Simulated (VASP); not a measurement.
**TePb4Se3: single point with PBE**

TePb4Se3:

```
Te Pb Se
1.0
    -3.12141    3.12141    6.24283
     3.12141   -3.12141    6.24283
     3.12141    3.12141   -6.24283
Te Pb Se
1 4 3
Cartesian
  0.0000 0.0000 6.2428
  3.1214 0.0000 0.0000
  0.0000 0.0000 9.3642
  0.0000 3.1214 0.0000
  0.0000 0.0000 3.1214
  0.0000 3.1214 3.1214
  3.1214 0.0000 3.1214
  0.0000 0.0000 0.0000
```

```json
{
 "Program": "VASP 6.6.1",
 "Task": "single point",
 "Functional": "PBE",
 "Potentials or basis": "VASP PAW PBE potentials, release 64 (Te, Pb_d, Se)",
 "Cutoff": "520 eV",
 "k mesh": "4 × 4 × 4",
 "Occupations": "gaussian, width 0.1 eV",
 "Spin": "no spin polarisation",
 "Dipole correction": "no",
 "Further INCAR settings": "ALGO = Normal; EDIFF = 1e-06; NBANDS = 50"
}
```

The pressure is 1.7 GPa, the largest force is 0.427 eV/Å and the band gap on the k mesh is 0.21 eV.

Forces in eV/Å, atoms in the order of the input:
```
Te   0.000  0.000  0.000
Pb   0.000  0.000  0.000
Pb   0.000  0.000  0.427
Pb   0.000  0.000  0.000
Pb   0.000  0.000 -0.427
Se   0.000  0.000  0.000
Se   0.000  0.000  0.000
Se   0.000  0.000  0.000
```

Stress tensor (GPa, compression positive):
```
1.83 0.00 0.00
0.00 1.83 0.00
0.00 0.00 1.41
```

Levels at points of the mesh, in eV from the valence-band top:
```csv
k point,band 36,band 37,band 38,band 39,band 40,band 41,band 42,band 43,band 44,band 45
"(0.00, 0.00, 0.00)",-1.70,-1.70,-1.70,-0.80,-0.56,1.75,1.85,3.59,4.37,4.37
"(0.50, 0.00, 0.00)",-1.80,-1.23,-1.13,-0.85,-0.64,1.57,1.60,1.99,2.00,2.88
"(0.50, 0.50, 0.00)",-1.25,-0.83,-0.65,-0.08,0.00,0.21,0.50,1.39,1.44,1.44
"(0.50, 0.50, 0.50)",-2.44,-2.40,-2.40,-1.60,-1.52,2.35,2.43,3.58,3.58,4.26
```

It took 2.2 min on 1 thread of Intel(R) Xeon(R) 6975P-C (Granite Rapids) (shared host), peak memory 0.55 GiB.

Caveat: spin-orbit coupling is left out, which moves the levels of the heavy elements. A k mesh can miss the band edges.
